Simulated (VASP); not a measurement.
# Ti6C: single point with PBE

Crystal: Ti6C.

```xyz
7
Lattice="7.6262 0.0000 0.0000 -3.8131 6.6045 0.0000 0.0000 0.0000 2.5172" Properties=species:S:1:pos:R:3 pbc="T T T"
Ti    2.4282    0.0000    1.2586
Ti   -1.2141    2.1029    1.2586
Ti    2.5990    4.5016    1.2586
Ti    5.1980    0.0000    1.2586
Ti   -2.5990    4.5016    1.2586
Ti    1.2141    2.1029    1.2586
C     0.0000    0.0000    0.0000
```

The cell was generated, and may not be a known phase.

| Item | Value |
| --- | --- |
| Program | VASP 6.6.1 |
| Task | single point |
| Functional | PBE |
| Potentials or basis | VASP PAW PBE potentials, release 64 (Ti_sv, C) |
| Cutoff | 520 eV |
| k mesh | 6 × 6 × 14 |
| Occupations | gaussian, width 0.1 eV |
| Spin | collinear spin |
| Starting moments | [0.54, 0.54, 0.54, 0.54, 0.54, 0.54, 0.0] μB |
| Dipole correction | no |
| Further INCAR settings | ALGO = Normal; EDIFF = 1e-06; NBANDS = 51 |

| Quantity | Value |
| --- | --- |
| Pressure | 0.0 GPa |
| Largest force | 0.019 eV/Å |
| Band gap on the k mesh | zero (filled and empty bands overlap) |
| Net moment | 0.00 μB per cell |
| Valence electrons inside the program's atomic spheres | Ti 10.45; C 2.08 |

Forces in eV/Å, atoms in the order of the input:
```
Ti   0.019  0.000  0.000
Ti  -0.009  0.016  0.000
Ti  -0.009 -0.016  0.000
Ti  -0.019  0.000  0.000
Ti   0.009 -0.016  0.000
Ti   0.009  0.016  0.000
C    0.000  0.000  0.000
```

Stress tensor (GPa, compression positive):
```
-0.01  0.00  0.00
 0.00 -0.01  0.00
 0.00  0.00 -0.12
```

Levels at points of the mesh, in eV from the Fermi level:
Spin up:
```csv
k point,band 34,band 35,band 36,band 37,band 38,band 39,band 40,band 41,band 42,band 43
"(0.00, 0.00, 0.00)",-1.36,-0.58,-0.41,-0.41,-0.34,-0.32,-0.32,0.36,0.36,0.85
"(0.50, 0.00, 0.00)",-1.03,-1.00,-0.88,-0.60,-0.51,-0.31,-0.25,-0.01,0.14,0.58
"(0.00, 0.00, 0.50)",-0.62,-0.52,-0.24,0.73,0.73,0.76,0.76,0.79,0.79,1.39
"(0.50, 0.00, 0.50)",-0.26,-0.16,0.03,0.25,0.32,0.50,0.67,0.75,0.78,0.82
```
Spin down:
```tsv
k point	band 35	band 36	band 37	band 38	band 39	band 40	band 41	band 42
(0.00, 0.00, 0.00)	-0.58	-0.41	-0.41	-0.34	-0.32	-0.32	0.36	0.36
(0.50, 0.00, 0.00)	-1.00	-0.88	-0.60	-0.51	-0.31	-0.25	-0.01	0.14
(0.00, 0.00, 0.50)	-0.52	-0.24	0.73	0.73	0.76	0.76	0.79	0.79
(0.50, 0.00, 0.50)	-0.16	0.03	0.25	0.31	0.50	0.67	0.75	0.78
```

Run time: 7.3 min on 4 MPI ranks on Oxide Virtual Turin-like Processor, on a shared host, peak memory 0.61 GiB a rank.
